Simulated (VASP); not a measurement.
Wanted: the native input for a VASP 6.6.1 run.

| Property | Result |
| --- | --- |
| Task | single point |
| Functional | PBE |
| Potentials or basis | VASP PAW PBE potentials, release 64 (Ga_d, Pd, S) |
| Cutoff | 500 eV |
| k mesh | 4 × 4 × 4 |
| Occupations | gaussian, width 0.1 eV |
| Spin | no spin polarisation |
| Dipole correction | no |
| Further INCAR settings | ALGO = Normal; EDIFF = 1e-06; NBANDS = 32 |

The structure of Ga2PdS2 lies in POSCAR:

```
Ga2PdS2
1.0
    4.2339812589      0.0000000000      0.0000000000
    0.0000000000      3.4974124394      3.6741362711
    0.0000000000     -3.4974124394      3.6741362711
Ga Pd S
2 1 2
Direct
    0.0000000000      0.5063816957      0.8978668798
    0.0000000000      0.8978668798      0.5063816957
    0.0000000000      0.3942089803      0.3942089803
    0.5000000000      0.6285458261      0.6285458261
    0.0000000000      0.0589701082      0.0589701082
```

The cell was generated, and may not be a known phase.

The input as run:

INCAR

```
PREC = Accurate
ENCUT = 500
EDIFF = 1E-6
ISMEAR = 0
SIGMA = 0.1
LREAL = F
LASPH = T
NELM = 120
ALGO = Normal
ISIF = 2
LWAVE = F
LCHARG = F
GGA = PE
NBANDS = 32
GGA_COMPAT = F
```

KPOINTS

```
regular mesh
0
Gamma
  4 4 4
```

Potentials or basis: VASP PAW PBE potentials, release 64 (Ga_d, Pd, S).

The run is started by

```sh
$ cat potpaw_PBE.64/Ga_d/POTCAR potpaw_PBE.64/Pd/POTCAR potpaw_PBE.64/S/POTCAR > POTCAR
$ mpirun -np 1 vasp_std > vasp.out
```

Results of the run:

| Property | Result |
| --- | --- |
| Pressure | 0.5 GPa |
| Largest force | 0.599 eV/Å |
| Band gap on the k mesh | zero (bands 24 and 25 overlap by 1.06 eV) |

Caveat: the k points lie up to 0.37 Å⁻¹ apart, too coarse for converged energies and pressures of a metal.

Wall time 58 s on 1 thread of Intel Xeon 8481C, on a shared host, peak memory 0.25 GiB.
